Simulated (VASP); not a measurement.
# KZnF3 (Pm-3m) in VASP: further runs, part 2 of 3

VASP 6.6.1. The steps go on from the part before.

### Step 3. Single point, PBE (13.22 Å³/atom)

This run uses another cell than the first one, of 13.22 Å³/atom.

Input file INCAR:

```
SYSTEM = KZnF3
PREC = Accurate
ENCUT = 600
EDIFF = 1E-6
ISMEAR = 0
SIGMA = 0.01
LREAL = .False.
LASPH = .True.
NELM = 120
ALGO = Normal
ISIF = 2
LWAVE = .False.
LCHARG = .False.
GGA = PE
NBANDS = 29
GGA_COMPAT = .False.
```

Input file KPOINTS:

```
Automatic mesh
0
Gamma
  6 6 6
  0 0 0
```

Input file POSCAR:

```
KZnF3
1.0
    4.0433003179      0.0000000000      0.0000000000
    0.0000000000      4.0433003179      0.0000000000
    0.0000000000      0.0000000000      4.0433003179
K Zn F
1 1 3
Direct
    0.0000000000      0.0000000000      0.0000000000
    0.5000000000      0.5000000000      0.5000000000
    0.5000000000      0.5000000000      0.0000000000
    0.0000000000      0.5000000000      0.5000000000
    0.5000000000      0.0000000000      0.5000000000
```

Potentials or basis: VASP PAW PBE potentials, release 64 (K_sv, Zn, F).

Launch:

```bash
> cat potpaw_PBE.64/K_sv/POTCAR potpaw_PBE.64/Zn/POTCAR potpaw_PBE.64/F/POTCAR > POTCAR
> mpirun -np 1 vasp_std > vasp.out
```

OUTCAR:

```text
SYSTEM = KZnF3
   PREC = Accurate
   ENCUT = 600
   EDIFF = 1E-6
   ISMEAR = 0
   LREAL = .False.
   LASPH = .True.
   NELM = 120
   ISIF = 2
   GGA = PE

 ion  position               nearest neighbor table
   1  0.000  0.000  0.000-
   2  0.500  0.500  0.500-   3 2.02   4 2.02   5 2.02   3 2.02   5 2.02   4 2.02
   3  0.500  0.500  0.000-   2 2.02   2 2.02
   4  0.000  0.500  0.500-   2 2.02   2 2.02
   5  0.500  0.000  0.500-   2 2.02   2 2.02

  LATTYP: Found a simple cubic cell.
 ALAT       =     4.0433003179

  Lattice vectors:

 A1 = (   4.0433003179,   0.0000000000,   0.0000000000)
 A2 = (   0.0000000000,   4.0433003179,   0.0000000000)
 A3 = (   0.0000000000,   0.0000000000,   4.0433003179)

Analysis of symmetry for initial positions (statically):
=====================================================================
 Subroutine PRICEL returns:
 Original cell was already a primitive cell.

 Routine SETGRP: Setting up the symmetry group for a
 simple cubic supercell.

 Subroutine GETGRP returns: Found 48 space group operations
 (whereof 48 operations were pure point group operations)
 out of a pool of 48 trial point group operations.

The static configuration has the point symmetry O_h .

Analysis of symmetry for dynamics (positions and initial velocities):
=====================================================================
 Subroutine PRICEL returns:
 Original cell was already a primitive cell.

 Routine SETGRP: Setting up the symmetry group for a
 simple cubic supercell.

 Subroutine GETGRP returns: Found 48 space group operations
 (whereof 48 operations were pure point group operations)
 out of a pool of 48 trial point group operations.

The dynamic configuration has the point symmetry O_h .

[... 115 lines left out ...]
   EFERMI_NEDOS =   21; number of points for ismear=-14 and -15
   IALGO  =     38    algorithm
   IMIX   =      4    mixing-type and parameters
     AMIX     =   0.40;   BMIX     =  1.00
     AMIX_MAG =   1.60;   BMIX_MAG =  1.00
  volume/ion in A,a.u.               =      13.22        89.21
  Fermi-wavevector in a.u.,A,eV,Ry     =   1.407414  2.659627 26.950620  1.980815
  Thomas-Fermi vector in A             =   2.529676
   LORBIT       =      0    0 simple, 1 ext, 2 COOP (PROOUT), +10 PAW based schemes
   GGA     = PE    functional components
   LHFCALC =     F    Hartree Fock is set to
   AEXX    =    0.0000 exact exchange contribution
   IVDW    =     0    specifies the selected vdW correction
   LEPSILON=     F    determine dielectric tensor
   LRPA    =     F    only Hartree local field effects (RPA)
 non-spin polarized calculation
 Gauss-broadening in eV      SIGMA  =   0.01
  energy-cutoff  :      600.00
  volume of cell :       66.10
 maximum number of plane-waves:      2272
   NGX = 17   NGY = 17   NGZ = 17

 number of electron      42.0000061 magnetization

 Free energy of the ion-electron system (eV)
  ---------------------------------------------------
  ext. energy  EPLUGINS =         0.00000000
  ---------------------------------------------------
  free energy    TOTEN  =       -20.25988287 eV

  energy without entropy =      -20.25988287  energy(sigma->0) =      -20.25988287

 E-fermi :  -0.6240     XC(G=0):  -9.9047

 val. band max:       -0.7072365698   @ k =   0.5000   0.5000   0.5000
 cond. band min:       3.0998017941   @ k =   0.0000   0.0000   0.0000
 fundamental gap:      3.8070383640
 Fermi energy:        -0.6239577540

 k-point     1 :       0.0000    0.0000    0.0000
  band No.  band energies     occupation
      1     -27.8199      2.00000
      2     -22.3623      2.00000
      3     -21.7288      2.00000
      4     -21.7288      2.00000
      5     -11.3073      2.00000
      6     -11.3073      2.00000
[... 629 lines left out ...]
     28      11.8163      0.00000
     29      12.8128      0.00000

------------------------ aborting loop because EDIFF is reached ----------------------------------------

  FORCE on cell =-STRESS in cart. coord.  units (eV):
  Direction    XX          YY          ZZ          XY          YZ          ZX
  --------------------------------------------------------------------------------------
  -------------------------------------------------------------------------------------
  Total        2.2024362      2.2024362      2.2024362     -0.0000000      0.0000000     -0.0000000
  in kB       53.3833605     53.3833605     53.3833605     -0.0000000      0.0000000     -0.0000000
  external PRESSURE =      53.3833605 kB  Pullay stress =       0.0000000 kB

 VOLUME and BASIS-vectors are now :
 -----------------------------------------------------------------------------
  energy-cutoff  :      600.00
  volume of cell :       66.10
      direct lattice vectors                 reciprocal lattice vectors
     4.043300318  0.000000000  0.000000000     0.247322712  0.000000000  0.000000000
     0.000000000  4.043300318  0.000000000     0.000000000  0.247322712  0.000000000
     0.000000000  0.000000000  4.043300318     0.000000000  0.000000000  0.247322712

 POSITION                                       TOTAL-FORCE (eV/Angst)
 -----------------------------------------------------------------------------------
      0.00000      0.00000      0.00000         0.000000      0.000000      0.000000
      2.02165      2.02165      2.02165         0.000000      0.000000      0.000000
      2.02165      2.02165      0.00000         0.000000      0.000000      0.000000
      0.00000      2.02165      2.02165         0.000000      0.000000      0.000000
      2.02165      0.00000      2.02165         0.000000      0.000000      0.000000
 -----------------------------------------------------------------------------------
    total drift:                                0.000000     -0.000000     -0.000000

  FREE ENERGIE OF THE ION-ELECTRON SYSTEM (eV)
  ---------------------------------------------------
  free  energy   TOTEN  =       -20.2598828657 eV

  energy  without entropy=      -20.2598828657  energy(sigma->0) =      -20.25988287
```

OSZICAR:

```text
N       E                     dE             d eps       ncg     rms          rms(c)
DAV:   1     0.475188529702E+03    0.47519E+03   -0.24137E+04  1160   0.192E+03
DAV:   2     0.221900609468E+02   -0.45300E+03   -0.42986E+03  1255   0.476E+02
DAV:   3    -0.213790178451E+02   -0.43569E+02   -0.43218E+02  1357   0.152E+02
DAV:   4    -0.224767640166E+02   -0.10977E+01   -0.10950E+01  1703   0.226E+01
DAV:   5    -0.224931365876E+02   -0.16373E-01   -0.16361E-01  1465   0.250E+00    0.115E+01
DAV:   6    -0.202268323892E+02    0.22663E+01   -0.63684E+00  1629   0.347E+01    0.710E+00
DAV:   7    -0.202843604694E+02   -0.57528E-01   -0.13773E+00  1270   0.735E+00    0.456E+00
DAV:   8    -0.202968143535E+02   -0.12454E-01   -0.47843E-01  1527   0.133E+01    0.158E+00
DAV:   9    -0.202623900572E+02    0.34424E-01   -0.81117E-02  1748   0.821E+00    0.546E-01
DAV:  10    -0.202597621316E+02    0.26279E-02   -0.56332E-02  1663   0.527E+00    0.229E-01
DAV:  11    -0.202599852396E+02   -0.22311E-03   -0.92100E-03  1286   0.865E-01    0.123E-01
DAV:  12    -0.202600813762E+02   -0.96137E-04   -0.37124E-04  1321   0.212E-01    0.119E-01
DAV:  13    -0.202598701868E+02    0.21119E-03   -0.11967E-03  1679   0.107E+00    0.184E-02
DAV:  14    -0.202598836478E+02   -0.13461E-04   -0.15535E-04  1509   0.138E-01    0.100E-02
DAV:  15    -0.202598828657E+02    0.78209E-06   -0.72254E-06  1430   0.340E-02
   1 F= -.20259883E+02 E0= -.20259883E+02  d E =-.897286E-34
```

stdout:

```text
POSCAR found type information on POSCAR K ZnF
 POSCAR found :  3 types and       5 ions
 scaLAPACK will be used
 LDA part: xc-table for (Slater+PW92), standard interpolation
 POSCAR, INCAR and KPOINTS ok, starting setup
 FFT: planning ... GRIDC
 FFT: planning ... GRID_SOFT
 FFT: planning ... GRID
 WAVECAR not read
 entering main loop
```

Wall time 32 s (1 thread of Intel Xeon 8481C, shared host); peak memory 0.2 GiB.

What came out:

* Free energy: -20.2599 eV
* Pressure: 5.3 GPa
* Band gap on the k mesh: 3.81 eV (least direct gap 5.69 eV)

Levels at points of the mesh, in eV from the valence-band top:
```csv
k point,band 19,band 20,band 21,band 22,band 23,band 24
"(0.00, 0.00, 0.00)",-1.89,-1.89,-1.89,3.81,8.68,8.68
"(0.50, 0.00, 0.00)",-1.72,-1.72,-1.58,6.59,8.30,9.63
"(0.50, 0.50, 0.00)",-1.81,-1.54,0.00,8.06,10.12,10.17
"(0.50, 0.50, 0.50)",-1.52,0.00,0.00,8.42,8.42,8.42
```

Caveat: the cell stands under pressure. PBE gaps usually lie below the measured ones, often by a third to a half.

### Step 4. Single point, PBE (14.91 Å³/atom)

This run uses another cell than the first one, of 14.91 Å³/atom.

Input file INCAR:

```
PREC = Accurate
ENCUT = 600
EDIFF = 1E-6
ISMEAR = 0
SIGMA = 0.01
LREAL = False
LASPH = True
NELM = 120
ALGO = Normal
ISIF = 2
LWAVE = False
LCHARG = False
GGA = PE
NBANDS = 29
GGA_COMPAT = False
```

Input file KPOINTS:

```
Automatic mesh
0
Gamma
  6 6 6
```

POSCAR: that of step 3 with these lines changed.

```diff
@@ -2,5 +2,5 @@
 1.0
-    4.0433003179      0.0000000000      0.0000000000
-    0.0000000000      4.0433003179      0.0000000000
-    0.0000000000      0.0000000000      4.0433003179
+    4.2085129754      0.0000000000      0.0000000000
+    0.0000000000      4.2085129754      0.0000000000
+    0.0000000000      0.0000000000      4.2085129754
 K Zn F
```

Potentials or basis: VASP PAW PBE potentials, release 64 (K_sv, Zn, F).

Launch:

```bash
> cat potpaw_PBE.64/K_sv/POTCAR potpaw_PBE.64/Zn/POTCAR potpaw_PBE.64/F/POTCAR > POTCAR
> mpirun -np 1 vasp_std > vasp.out
```

OUTCAR:

```text
PREC = Accurate
   ENCUT = 600
   EDIFF = 1E-6
   ISMEAR = 0
   LREAL = False
   LASPH = True
   NELM = 120
   ISIF = 2
   GGA = PE

 ion  position               nearest neighbor table
   1  0.000  0.000  0.000-
   2  0.500  0.500  0.500-   3 2.10   4 2.10   5 2.10   3 2.10   5 2.10   4 2.10
   3  0.500  0.500  0.000-   2 2.10   2 2.10
   4  0.000  0.500  0.500-   2 2.10   2 2.10
   5  0.500  0.000  0.500-   2 2.10   2 2.10

  LATTYP: Found a simple cubic cell.
 ALAT       =     4.2085129754

  Lattice vectors:

 A1 = (   4.2085129754,   0.0000000000,   0.0000000000)
 A2 = (   0.0000000000,   4.2085129754,   0.0000000000)
 A3 = (   0.0000000000,   0.0000000000,   4.2085129754)

Analysis of symmetry for initial positions (statically):
=====================================================================
 Subroutine PRICEL returns:
 Original cell was already a primitive cell.

 Routine SETGRP: Setting up the symmetry group for a
 simple cubic supercell.

 Subroutine GETGRP returns: Found 48 space group operations
 (whereof 48 operations were pure point group operations)
 out of a pool of 48 trial point group operations.

The static configuration has the point symmetry O_h .

Analysis of symmetry for dynamics (positions and initial velocities):
=====================================================================
 Subroutine PRICEL returns:
 Original cell was already a primitive cell.

 Routine SETGRP: Setting up the symmetry group for a
 simple cubic supercell.

 Subroutine GETGRP returns: Found 48 space group operations
 (whereof 48 operations were pure point group operations)
 out of a pool of 48 trial point group operations.
[... 116 lines left out ...]
   EFERMI =   0.00;   METHOD = LEGACY
   ISMEAR =     0;   SIGMA  =   0.01  broadening in eV -4-tet -1-fermi 0-gaus
   EFERMI_NEDOS =   21; number of points for ismear=-14 and -15
   IALGO  =     38    algorithm
   IMIX   =      4    mixing-type and parameters
     AMIX     =   0.40;   BMIX     =  1.00
     AMIX_MAG =   1.60;   BMIX_MAG =  1.00
  volume/ion in A,a.u.               =      14.91       100.60
  Fermi-wavevector in a.u.,A,eV,Ry     =   1.352164  2.555219 24.876165  1.828347
  Thomas-Fermi vector in A             =   2.479525
   LORBIT       =      0    0 simple, 1 ext, 2 COOP (PROOUT), +10 PAW based schemes
   GGA     = PE    functional components
   LHFCALC =     F    Hartree Fock is set to
   AEXX    =    0.0000 exact exchange contribution
   IVDW    =     0    specifies the selected vdW correction
   LEPSILON=     F    determine dielectric tensor
   LRPA    =     F    only Hartree local field effects (RPA)
 non-spin polarized calculation
 Gauss-broadening in eV      SIGMA  =   0.01
  energy-cutoff  :      600.00
  volume of cell :       74.54
 maximum number of plane-waves:      2517
 NGX is ok and might be reduce to    36

 number of electron      42.0000064 magnetization

 Free energy of the ion-electron system (eV)
  ---------------------------------------------------
  ext. energy  EPLUGINS =         0.00000000
  ---------------------------------------------------
  free energy    TOTEN  =       -20.30042387 eV

  energy without entropy =      -20.30042387  energy(sigma->0) =      -20.30042387

 E-fermi :  -1.7899     XC(G=0):  -9.2982

 val. band max:       -1.8568887378   @ k =   0.5000   0.5000   0.5000
 cond. band min:       1.6498383589   @ k =   0.0000   0.0000   0.0000
 fundamental gap:      3.5067270967
 Fermi energy:        -1.7899057476

 k-point     1 :       0.0000    0.0000    0.0000
  band No.  band energies     occupation
      1     -28.6142      2.00000
      2     -22.5710      2.00000
      3     -22.0888      2.00000
      4     -22.0888      2.00000
      5     -12.0858      2.00000
      6     -12.0858      2.00000
[... 629 lines left out ...]
     28      10.7597      0.00000
     29      11.1774      0.00000

------------------------ aborting loop because EDIFF is reached ----------------------------------------

  FORCE on cell =-STRESS in cart. coord.  units (eV):
  Direction    XX          YY          ZZ          XY          YZ          ZX
  --------------------------------------------------------------------------------------
  -------------------------------------------------------------------------------------
  Total       -1.6273886     -1.6273886     -1.6273886     -0.0000000     -0.0000000      0.0000000
  in kB      -34.9796804    -34.9796804    -34.9796804     -0.0000000     -0.0000000      0.0000000
  external PRESSURE =     -34.9796804 kB  Pullay stress =       0.0000000 kB

 VOLUME and BASIS-vectors are now :
 -----------------------------------------------------------------------------
  energy-cutoff  :      600.00
  volume of cell :       74.54
      direct lattice vectors                 reciprocal lattice vectors
     4.208512975  0.000000000  0.000000000     0.237613619  0.000000000  0.000000000
     0.000000000  4.208512975  0.000000000     0.000000000  0.237613619  0.000000000
     0.000000000  0.000000000  4.208512975     0.000000000  0.000000000  0.237613619

 POSITION                                       TOTAL-FORCE (eV/Angst)
 -----------------------------------------------------------------------------------
      0.00000      0.00000      0.00000         0.000000      0.000000      0.000000
      2.10426      2.10426      2.10426         0.000000      0.000000      0.000000
      2.10426      2.10426      0.00000         0.000000      0.000000      0.000000
      0.00000      2.10426      2.10426         0.000000      0.000000      0.000000
      2.10426      0.00000      2.10426         0.000000      0.000000      0.000000
 -----------------------------------------------------------------------------------
    total drift:                                0.000000      0.000000      0.000000

  FREE ENERGIE OF THE ION-ELECTRON SYSTEM (eV)
  ---------------------------------------------------
  free  energy   TOTEN  =       -20.3004238733 eV

  energy  without entropy=      -20.3004238733  energy(sigma->0) =      -20.30042387
```

It took 34 s on 1 thread of Intel Xeon 8481C, shared host; peak memory 0.23 GiB.

What came out:

| Item | Value |
| --- | --- |
| Free energy | -20.3004 eV |
| Pressure | -3.5 GPa |
| Band gap on the k mesh | 3.51 eV (least direct gap 4.74 eV) |

Caveat: the cell stands under tension.

(Part 2 of 3 ends here.)
